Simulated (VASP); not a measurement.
# Au (P6_3/mmc) in VASP: notebook

Au is run at these levels: PBEsol; tasks: single point.

Everything below comes from runs of VASP 6.6.1. Logs are shortened: lines on timing, memory, paths and dates and some standing lists are left out, and cuts for length are marked.

## 1. The cell of the first run

It takes space group P6_3/mmc (No. 194, hexagonal). Conventional cell: a = 2.987 Å, b = 2.987 Å, c = 4.880 Å, α = 90.00°, β = 90.00°, γ = 120.00°. Within 3.9 Å of Au (site symmetry -6m2) lie 12 Au at 2.99 Å.

This isn't the form of Au at room conditions, which is fcc.

## 2. Single point, PBEsol (strain +0.030 along x and y, +0.000 along z)

Contents of INCAR:

```
PREC = Accurate
ENCUT = 520
EDIFF = 1E-6
ISMEAR = 0
SIGMA = 0.15
LREAL = False
LASPH = True
NELM = 100
ALGO = Fast
ISIF = 2
LWAVE = False
LCHARG = False
GGA = PS
NBANDS = 18
```

Contents of KPOINTS:

```
Automatic mesh
0
Gamma
  18 18 10
```

Contents of POSCAR:

```
Au
1.0
    2.9869983627      0.0000000000      0.0000000000
   -1.4934991814      2.5868164632      0.0000000000
    0.0000000000      0.0000000000      4.8800000000
Au
2
Direct
    0.3333333333      0.6666666667      0.7500000000
    0.6666666667      0.3333333333      0.2500000000
```

Potentials or basis: VASP PAW PBE potentials, release 64 (Au).

The run is started by

```
$ cat potpaw_PBE.64/Au/POTCAR > POTCAR
$ mpirun -np 1 vasp_std > vasp.out
```

OUTCAR:

```text
PREC = Accurate
   ENCUT = 520
   EDIFF = 1E-6
   ISMEAR = 0
   LREAL = False
   LASPH = True
   NELM = 100
   ISIF = 2
   GGA = PS

 ion  position               nearest neighbor table
   1  0.333  0.667  0.750-   2 2.99   2 2.99   2 2.99   2 2.99   2 2.99   2 2.99
   2  0.667  0.333  0.250-   1 2.99   1 2.99   1 2.99   1 2.99   1 2.99   1 2.99

  LATTYP: Found a hexagonal cell.
 ALAT       =     2.9869983627
 C/A-ratio  =     1.6337471292

  Lattice vectors:

 A1 = (   2.9869983627,   0.0000000000,   0.0000000000)
 A2 = (  -1.4934991814,   2.5868164632,   0.0000000000)
 A3 = (   0.0000000000,   0.0000000000,   4.8800000000)

Analysis of symmetry for initial positions (statically):
=====================================================================
 Subroutine PRICEL returns:
 Original cell was already a primitive cell.

 Routine SETGRP: Setting up the symmetry group for a
 hexagonal supercell.

 Subroutine GETGRP returns: Found 24 space group operations
 (whereof 12 operations were pure point group operations)
 out of a pool of 24 trial point group operations.

The static configuration has the point symmetry D_3d.
 The point group associated with its full space group is D_6h.

Analysis of symmetry for dynamics (positions and initial velocities):
=====================================================================
 Subroutine PRICEL returns:
 Original cell was already a primitive cell.

 Routine SETGRP: Setting up the symmetry group for a
 hexagonal supercell.

 Subroutine GETGRP returns: Found 24 space group operations
 (whereof 12 operations were pure point group operations)
 out of a pool of 24 trial point group operations.

The dynamic configuration has the point symmetry D_3d.
 The point group associated with its full space group is D_6h.

 Subroutine INISYM returns: Found 24 space group operations
 (whereof 12 operations are pure point group operations),
 and found     1 'primitive' translations

----------------------------------------------------------------------------------------

                                     Primitive cell

  volume of cell :      37.7069

  direct lattice vectors                    reciprocal lattice vectors
     2.986998363  0.000000000  0.000000000     0.334784248  0.193287776  0.000000000
    -1.493499181  2.586816463  0.000000000     0.000000000  0.386575551  0.000000000
     0.000000000  0.000000000  4.880000000     0.000000000  0.000000000  0.204918033

  length of vectors
     2.986998363  2.986998363  4.880000000     0.386575551  0.386575551  0.204918033

  position of ions in fractional coordinates (direct lattice)
     0.333333333  0.666666667  0.750000000
     0.666666667  0.333333333  0.250000000

  ion indices of the primitive-cell ions
   primitive index   ion index
                 1           1
                 2           2

----------------------------------------------------------------------------------------

 KPOINTS: Automatic mesh

Automatic generation of k-mesh.
 Grid dimensions read from file:
 generate k-points for:   18   18   10

 Generating k-lattice:

  Cartesian coordinates                     Fractional coordinates (reciprocal lattice)
     0.018599125  0.010738210  0.000000000     0.055555556  0.000000000  0.000000000
     0.000000000  0.021476420  0.000000000     0.000000000  0.055555556  0.000000000
     0.000000000  0.000000000  0.020491803     0.000000000  0.000000000  0.100000000

  Length of vectors
     0.021476420  0.021476420  0.020491803

  Shift w.r.t. Gamma in fractional coordinates (k-lattice)
     0.000000000  0.000000000  0.000000000

 Subroutine IBZKPT returns following result:
 ===========================================

 Found    222 irreducible k-points:

 Following reciprocal coordinates:
            Coordinates               Weight
  0.000000  0.000000  0.000000      1.000000
  0.055556  0.000000  0.000000      6.000000
  0.111111  0.000000  0.000000      6.000000
  0.166667  0.000000  0.000000      6.000000
  0.222222  0.000000  0.000000      6.000000
  0.277778  0.000000  0.000000      6.000000
[... 16 lines left out ...]
  0.333333  0.111111  0.000000     12.000000
  0.388889  0.111111  0.000000     12.000000
 [... further k-points ...]
   k-points           NKPTS =    222   k-points in BZ     NKDIM =    222   number of bands    NBANDS=     18
   number of dos      NEDOS =    301   number of ions     NIONS =      2
   total plane-waves  NPLWV =  20736
   dimension x,y,z NGX =    24 NGY =   24 NGZ =   36
   dimension x,y,z NGXF=    48 NGYF=   48 NGZF=   72
   ions per type =               2
   NGX,Y,Z   is equivalent  to a cutoff of  13.36, 13.36, 12.26 a.u.
   NGXF,Y,Z  is equivalent  to a cutoff of  26.72, 26.72, 24.53 a.u.
 SYSTEM =  unknown system
   PREC   = accura    normal or accurate (medium, high low for compatibility)
   ISTART =      0    job   : 0-new  1-cont  2-samecut
   ICHARG =      2    charge: 1-file 2-atom 10-const
[... 26 lines left out ...]
     AMIX_MAG =   1.60;   BMIX_MAG =  1.00
  volume/ion in A,a.u.               =      18.85       127.23
  Fermi-wavevector in a.u.,A,eV,Ry     =   1.367967  2.585083 25.461037  1.871333
  Thomas-Fermi vector in A             =   2.493973
   LORBIT       =      0    0 simple, 1 ext, 2 COOP (PROOUT), +10 PAW based schemes
   GGA     = PS    functional components
   LHFCALC =     F    Hartree Fock is set to
   AEXX    =    0.0000 exact exchange contribution
   IVDW    =     0    specifies the selected vdW correction
   LEPSILON=     F    determine dielectric tensor
   LRPA    =     F    only Hartree local field effects (RPA)
 non-spin polarized calculation
 RMM-DIIS sequential band-by-band and
 Gauss-broadening in eV      SIGMA  =   0.15
  energy-cutoff  :      520.00
  volume of cell :       37.71
 maximum number of plane-waves:      1039
 NGX is ok and might be reduce to    24

 number of electron      21.9999997 magnetization

 Free energy of the ion-electron system (eV)
  ---------------------------------------------------
  ext. energy  EPLUGINS =         0.00000000
  ---------------------------------------------------
  free energy    TOTEN  =        -7.66092970 eV

  energy without entropy =       -7.65238625  energy(sigma->0) =       -7.65665797

 E-fermi :   7.6139     XC(G=0): -12.2927

 val. band max:        7.6060192513   @ k =   0.3889   0.1111   0.3000
 cond. band min:       7.6148224378   @ k =   0.3333   0.1667   0.3000
 fundamental gap:      0.0088031865
 Fermi energy:         7.6138673919

 k-point     1 :       0.0000    0.0000    0.0000
  band No.  band energies     occupation
      1      -1.2130      2.00000
      2       1.2191      2.00000
      3       3.5014      2.00000
      4       3.6182      2.00000
      5       3.6182      2.00000
      6       3.9073      2.00000
[... 10 lines left out ...]
     17      24.7056      0.00000
     18      24.7056      0.00000

 k-point     2 :       0.0556    0.0000    0.0000
  band No.  band energies     occupation
      1      -1.1255      2.00000
      2       1.2881      2.00000
      3       3.4259      2.00000
      4       3.6726      2.00000
      5       3.6884      2.00000
      6       3.8800      2.00000
[... 10 lines left out ...]
     17      24.1930      0.00000
     18      24.7877      0.00000

 k-point     3 :       0.1111    0.0000    0.0000
  band No.  band energies     occupation
      1      -0.8678      2.00000
      2       1.4817      2.00000
      3       3.2936      2.00000
      4       3.7615      2.00000
      5       3.8325      2.00000
      6       3.8667      2.00000
[... 10 lines left out ...]
     17      24.1267      0.00000
     18      25.1867      0.00000

 k-point     4 :       0.1667    0.0000    0.0000
  band No.  band energies     occupation
      1      -0.4571      2.00000
      2       1.7505      2.00000
      3       3.1646      2.00000
      4       3.6689      2.00000
      5       3.7382      2.00000
      6       4.0563      2.00000
[... 375 lines left out ...]
      4       3.2401      2.00000
      5       3.5368      2.00000
      6       3.7643      2.00000
[... 10 lines left out ...]
     17      21.1606      0.00000
     18      22.7679      0.00000

 k-point    23 :       0.3333    0.1111    0.0000
  band No.  band energies     occupation
      1       1.6958      2.00000
      2       2.0195      2.00000
      3       2.3354      2.00000
      4       3.4868      2.00000
      5       3.5720      2.00000
      6       3.9445      2.00000
[... 10 lines left out ...]
     17      20.1528      0.00000
     18      22.2435      0.00000

 k-point    24 :       0.3889    0.1111    0.0000
  band No.  band energies     occupation
      1       1.8306      2.00000
      2       1.9317      2.00000
      3       2.2016      2.00000
      4       3.4668      2.00000
      5       3.8476      2.00000
      6       3.8929      2.00000
[... 10 lines left out ...]
     17      19.2868      0.00000
     18      21.9377      0.00000

 [... further k-points ...]

------------------------ aborting loop because EDIFF is reached ----------------------------------------

  FORCE on cell =-STRESS in cart. coord.  units (eV):
  Direction    XX          YY          ZZ          XY          YZ          ZX
  --------------------------------------------------------------------------------------
  -------------------------------------------------------------------------------------
  Total       -3.1963172     -3.1963172     -2.8742153      0.0000000      0.0000000      0.0000000
  in kB     -135.8125883   -135.8125883   -122.1263704      0.0000000      0.0000000      0.0000000
  external PRESSURE =    -131.2505157 kB  Pullay stress =       0.0000000 kB

 VOLUME and BASIS-vectors are now :
 -----------------------------------------------------------------------------
  energy-cutoff  :      520.00
  volume of cell :       37.71
      direct lattice vectors                 reciprocal lattice vectors
     2.986998363  0.000000000  0.000000000     0.334784248  0.193287776  0.000000000
    -1.493499181  2.586816463  0.000000000     0.000000000  0.386575551  0.000000000
     0.000000000  0.000000000  4.880000000     0.000000000  0.000000000  0.204918033

 POSITION                                       TOTAL-FORCE (eV/Angst)
 -----------------------------------------------------------------------------------
     -0.00000      1.72454      3.66000        -0.000000     -0.000000      0.000000
      1.49350      0.86227      1.22000         0.000000      0.000000      0.000000
 -----------------------------------------------------------------------------------
    total drift:                                0.000000     -0.000000      0.000000

  FREE ENERGIE OF THE ION-ELECTRON SYSTEM (eV)
  ---------------------------------------------------
  free  energy   TOTEN  =        -7.6609297015 eV

  energy  without entropy=       -7.6523862469  energy(sigma->0) =       -7.65665797
```

Run time: 93 s. Hardware: 1 thread of AMD EPYC 7R13 (Zen 3), shared host; peak memory 0.21 GiB.

Results:

- Free energy: -7.6609 eV
- Pressure: -13.1 GPa
- Band gap on the k mesh: zero (bands 11 and 12 overlap by 6.16 eV)

Caveat: the cell differs from its parent crystal (strain +0.030 along x and y, +0.000 along z); the cell stands under tension; the PAW data sets were made with another functional, which shifts forces and pressure a little; spin-orbit coupling is left out, which moves the levels of the heavy elements.

## 3. Single point, PBEsol (strain +0.015 along x and y, +0.030 along z)

Changes to INCAR since step 2:

```diff
@@ -2,3 +2,3 @@
 ENCUT = 520
-EDIFF = 1E-6
+EDIFF = 1E-7
 ISMEAR = 0
```

Contents of KPOINTS:

```
regular mesh
0
Gamma
  18 18 10
```

Contents of POSCAR:

```
Au
1.0
    2.9434983866      0.0000000000      0.0000000000
   -1.4717491933      2.5491443788      0.0000000000
    0.0000000000      0.0000000000      5.0264000000
Au
2
Direct
    0.3333333333      0.6666666667      0.7500000000
    0.6666666667      0.3333333333      0.2500000000
```

Potentials or basis: VASP PAW PBE potentials, release 64 (Au).

The run is started by

```
$ cat potpaw_PBE.64/Au/POTCAR > POTCAR
$ mpirun -np 1 vasp_std > vasp.out
```

Run time: 1.7 min. Hardware: 1 thread of AMD EPYC 7R13 (Zen 3), shared host; peak memory 0.21 GiB.

The run converged. Its results:

- Free energy: -7.6657 eV
- Pressure: -13.0 GPa
- Band gap on the k mesh: zero (bands 11 and 12 overlap by 6.24 eV)

Stress tensor (GPa, compression positive):
```
-13.09   0.00   0.00
  0.00 -13.09   0.00
  0.00   0.00 -12.87
```

Levels at points of the mesh, in eV from the Fermi level:
```
           k point  band 8  band 9  band 10  band 11  band 12  band 13  band 14  band 15
(0.00, 0.00, 0.00)   -3.12   -3.12    -2.04    -2.04    -0.81     2.04    14.70    15.28
(0.50, 0.00, 0.00)   -1.88   -1.73    -1.59     0.42     1.44     5.36     6.55     6.87
(0.00, 0.00, 0.50)   -4.07   -2.42    -2.42    -2.42    -2.42     9.61     9.61    14.96
(0.50, 0.00, 0.50)   -2.21   -1.65    -1.65     0.67     0.67     3.50     3.50    12.51
```

Caveat: the cell differs from its parent crystal (strain +0.015 along x and y, +0.030 along z); the cell stands under tension; the PAW data sets were made with another functional, which shifts forces and pressure a little; spin-orbit coupling is left out, which moves the levels of the heavy elements.

## 4. Single point, PBEsol (strain +0.030 along x and y, +0.015 along z)

Contents of INCAR:

```
SYSTEM = Au
  PREC = Accurate
  ENCUT = 520
  EDIFF = 1E-6
  ISMEAR = 0
  SIGMA = 0.15
  LREAL = .False.
  LASPH = .True.
  NELM = 100
  ALGO = Fast
  ISIF = 2
  LWAVE = .False.
  LCHARG = .True.
  GGA = PS
  LELF = .True.
  LVHAR = .True.
  NBANDS = 18
```

Contents of KPOINTS:

```
Automatic mesh
0
Gamma
  18 18 10
  0 0 0
```

Contents of POSCAR:

```
Au
1.0
    2.9869983627      0.0000000000      0.0000000000
   -1.4934991814      2.5868164632      0.0000000000
    0.0000000000      0.0000000000      4.9532000000
Au
2
Direct
    0.3333333333      0.6666666667      0.7500000000
    0.6666666667      0.3333333333      0.2500000000
```

The run is started by

```
$ cat potpaw_PBE.64/Au/POTCAR > POTCAR
$ mpirun -np 1 vasp_std > vasp.out
```

Wall time 98 s (1 thread of AMD EPYC 7R13 (Zen 3), shared host); peak memory 0.22 GiB.

It converged, with:

| Item | Value |
| --- | --- |
| Free energy | -7.6153 eV |
| Pressure | -14.4 GPa |
| Band gap on the k mesh | zero (bands 11 and 12 overlap by 6.09 eV) |

Stress tensor (GPa, compression positive):
```
-14.72   0.00   0.00
  0.00 -14.72   0.00
  0.00   0.00 -13.76
```

Levels at points of the mesh, in eV from the Fermi level:
```tsv
k point	band 8	band 9	band 10	band 11	band 12	band 13	band 14	band 15
(0.00, 0.00, 0.00)	-3.17	-3.17	-1.99	-1.99	-0.54	2.34	14.55	15.83
(0.50, 0.00, 0.00)	-1.78	-1.78	-1.62	0.36	1.28	5.55	6.62	6.98
(0.00, 0.00, 0.50)	-3.99	-2.38	-2.38	-2.38	-2.38	10.15	10.15	14.79
(0.50, 0.00, 0.50)	-2.14	-1.68	-1.68	0.70	0.70	3.38	3.38	12.83
```

Caveat: the cell differs from its parent crystal (strain +0.030 along x and y, +0.015 along z); the cell stands under tension; the PAW data sets were made with another functional, which shifts forces and pressure a little; spin-orbit coupling is left out, which moves the levels of the heavy elements.

## 5. Single point, PBEsol (strain +0.030 along x and y, +0.030 along z)

Contents of INCAR:

```
  PREC = Accurate
  ENCUT = 520
  EDIFF = 1E-6
  ISMEAR = 0
  SIGMA = 0.15
  LREAL = False
  LASPH = True
  NELM = 100
  ALGO = Fast
  ISIF = 2
  LWAVE = False
  LCHARG = True
  GGA = PS
  LELF = True
  LVHAR = True
  NBANDS = 18
```

Contents of KPOINTS:

```
regular mesh
0
Gamma
  18 18 10
```

Changes to POSCAR since step 4:

```diff
@@ -4,3 +4,3 @@
    -1.4934991814      2.5868164632      0.0000000000
-    0.0000000000      0.0000000000      4.9532000000
+    0.0000000000      0.0000000000      5.0264000000
 Au
```

The run is started by

```
$ cat potpaw_PBE.64/Au/POTCAR > POTCAR
$ mpirun -np 1 vasp_std > vasp.out
```

It took 94 s on 1 thread of AMD EPYC 7R13 (Zen 3), shared host; peak memory 0.22 GiB.

The run converged. Its results:

| Item | Value |
| --- | --- |
| Free energy | -7.5650 eV |
| Pressure | -15.5 GPa |
| Band gap on the k mesh | zero (bands 11 and 12 overlap by 6.02 eV) |

Stress tensor (GPa, compression positive):
```
-15.74   0.00   0.00
  0.00 -15.74   0.00
  0.00   0.00 -14.95
```

Levels at points of the mesh, in eV from the Fermi level:
| k point | band 8 | band 9 | band 10 | band 11 | band 12 | band 13 | band 14 | band 15 |
| --- | --- | --- | --- | --- | --- | --- | --- | --- |
| (0.00, 0.00, 0.00) | -3.07 | -3.07 | -1.99 | -1.99 | -0.57 | 2.10 | 14.62 | 15.53 |
| (0.50, 0.00, 0.00) | -1.81 | -1.74 | -1.59 | 0.40 | 1.32 | 5.41 | 6.44 | 6.86 |
| (0.00, 0.00, 0.50) | -3.93 | -2.36 | -2.36 | -2.36 | -2.36 | 9.75 | 9.75 | 14.86 |
| (0.50, 0.00, 0.50) | -2.13 | -1.65 | -1.65 | 0.74 | 0.74 | 3.34 | 3.34 | 12.59 |

Caveat: the cell differs from its parent crystal (strain +0.030 along x and y, +0.030 along z); the cell stands under tension; the PAW data sets were made with another functional, which shifts forces and pressure a little; spin-orbit coupling is left out, which moves the levels of the heavy elements.

## 6. Single point, PBEsol (strain -0.030 along x and y, -0.030 along z)

Contents of INCAR:

```
PREC = Accurate
ENCUT = 520
EDIFF = 1E-6
ISMEAR = 0
SIGMA = 0.15
LREAL = F
LASPH = T
NELM = 60
ALGO = Normal
ISIF = 2
LWAVE = F
LCHARG = F
GGA = PS
NBANDS = 18
```

Contents of KPOINTS:

```
Automatic mesh
0
Gamma
  18 18 10
```

Contents of POSCAR:

```
Au
1.0
    2.8129984581      0.0000000000      0.0000000000
   -1.4064992291      2.4361281255      0.0000000000
    0.0000000000      0.0000000000      4.7336000000
Au
2
Direct
    0.3333333333      0.6666666667      0.7500000000
    0.6666666667      0.3333333333      0.2500000000
```

Potentials or basis: VASP PAW PBE potentials, release 64 (Au).

The run is started by

```
$ cat potpaw_PBE.64/Au/POTCAR > POTCAR
$ mpirun -np 1 vasp_std > vasp.out
```

Run time: 73 s. Hardware: 1 thread of AMD EPYC 7R13 (Zen 3), shared host; peak memory 0.2 GiB.

It converged, with:

* Free energy: -7.7875 eV
* Pressure: 9.4 GPa
* Band gap on the k mesh: zero (bands 11 and 12 overlap by 7.29 eV)

Stress tensor (GPa, compression positive):
```
9.66 0.00 0.00
0.00 9.66 0.00
0.00 0.00 8.74
```

Levels at points of the mesh, in eV from the Fermi level:
```csv
k point,band 7,band 8,band 9,band 10,band 11,band 12,band 13,band 14,band 15,band 16
"(0.00, 0.00, 0.00)",-4.48,-3.70,-3.70,-2.21,-2.21,-1.46,2.92,14.54,15.69,16.83
"(0.50, 0.00, 0.00)",-3.97,-1.95,-1.85,-1.65,0.39,1.73,5.87,7.44,7.73,10.50
"(0.00, 0.00, 0.50)",-4.86,-4.86,-2.71,-2.71,-2.71,-2.71,10.91,10.91,14.89,14.89
"(0.50, 0.00, 0.50)",-2.52,-2.52,-1.73,-1.73,0.33,0.33,4.27,4.27,13.40,13.40
```

Caveat: the cell differs from its parent crystal (strain -0.030 along x and y, -0.030 along z); the cell stands under pressure; the PAW data sets were made with another functional, which shifts forces and pressure a little; spin-orbit coupling is left out, which moves the levels of the heavy elements.

## 7. Summary

```tsv
cell	gap on the mesh (eV)	pressure (GPa)
a = 2.987, b = 2.987, c = 4.880 Å, angles 90.0, 90.0, 120.0°, 2 atoms	none	-13.1
a = 2.943, b = 2.943, c = 5.026 Å, angles 90.0, 90.0, 120.0°, 2 atoms	none	-13.0
a = 2.987, b = 2.987, c = 4.953 Å, angles 90.0, 90.0, 120.0°, 2 atoms	none	-14.4
a = 2.987, b = 2.987, c = 5.026 Å, angles 90.0, 90.0, 120.0°, 2 atoms	none	-15.5
a = 2.813, b = 2.813, c = 4.734 Å, angles 90.0, 90.0, 120.0°, 2 atoms	none	9.4
```

Alike in all rows: task single point; level PBEsol; potentials or basis VASP PAW PBE potentials, release 64 (Au); no spin polarisation; k mesh 18 × 18 × 10; cutoff (eV) 520; smearing gaussian 0.15 eV.

Caveats: the PAW data sets were made with another functional, which shifts forces and pressure a little; spin-orbit coupling is left out, which moves the levels of the heavy elements; the cell stands under tension (at least some runs); the cell stands under pressure (at least some runs).

Total energies depend on the potentials used, so only differences within one code and one set of settings carry meaning.

The gap in the log of VASP goes by the Fermi energy; the results here count the filled bands.